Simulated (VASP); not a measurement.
Set up this calculation in VASP 6.6.1, as the native input.

| Item | Value |
| --- | --- |
| Task | single point |
| Functional | PBE |
| Potentials or basis | VASP PAW PBE potentials, release 64 (Si, Cu, Ga_d) |
| Cutoff | 520 eV |
| k mesh | 2 × 2 × 2, shifted |
| Occupations | gaussian, width 0.1 eV |
| Spin | no spin polarisation |
| Dipole correction | no |
| Further INCAR settings | LREAL = Auto; ALGO = Fast; EDIFF = 1e-06; NBANDS = 97; ISYM = 0 |

The structure of GaCu6Si lies in POSCAR:

```
GaCu6Si
1.0
    5.0331777649     -0.1927287998      0.0110351164
   -0.1927287998      6.2110109464     -0.2270415322
    0.0110351164     -0.2270415322      6.4045588204
Si Cu Ga
2 12 2
Direct
   -0.0126488034      0.9549792067      0.5210520979
    0.2532598104      0.7070741770      0.8266407013
    1.0190044506      0.0475137459      0.9516826130
    0.5110963680      1.0420297084      0.9615094152
   -0.0072995382      0.4544026688      0.0477505224
    0.2359097956      0.1964958225      0.2942548082
    0.4894622805      0.4517872028      0.0327354751
    0.4776177155     -0.0595535712      0.5579844444
    0.7381663603      0.1966189529      0.2960708129
    1.0076117991      0.5535498260      0.4627547317
    0.2589614994      0.7976970704      0.2064947208
    0.2491365252      0.2987221917      0.6952803979
    0.7618394658      0.7975870242      0.2028884180
    0.7597176403      0.7149571222      0.7878196356
    0.5047134988      0.5346617017      0.4216200901
    0.7510527351      0.2892152112      0.7185368562
```

One way to write it, as run:

INCAR

```
SYSTEM = GaCu6Si
PREC = Accurate
ENCUT = 520
EDIFF = 1E-6
ISMEAR = 0
SIGMA = 0.1
LREAL = Auto
LASPH = .TRUE.
NELM = 60
ALGO = Fast
ISIF = 2
LWAVE = .FALSE.
LCHARG = .FALSE.
GGA = PE
NBANDS = 97
ISYM = 0
```

KPOINTS

```
Automatic mesh
0
Gamma
  2 2 2
  0.5 0.5 0.5
```

Potentials or basis: VASP PAW PBE potentials, release 64 (Si, Cu, Ga_d).

Command:

```console
$ cat potpaw_PBE.64/Si/POTCAR potpaw_PBE.64/Cu/POTCAR potpaw_PBE.64/Ga_d/POTCAR > POTCAR
$ mpirun -np 1 vasp_std > vasp.out
```

Results of the run:

```yaml
Pressure: 0.5 GPa
Largest_force: 0.030 eV/Å
Band_gap_on_the_k_mesh: zero (bands 83 and 84 overlap by 0.54 eV)
```

Caveat: the k points lie up to 0.63 Å⁻¹ apart, too coarse for converged energies and pressures of a metal.

Run time: 100 s on 1 thread of Intel(R) Xeon(R) 6975P-C (Granite Rapids), with other jobs on the host, peak memory 0.33 GiB.
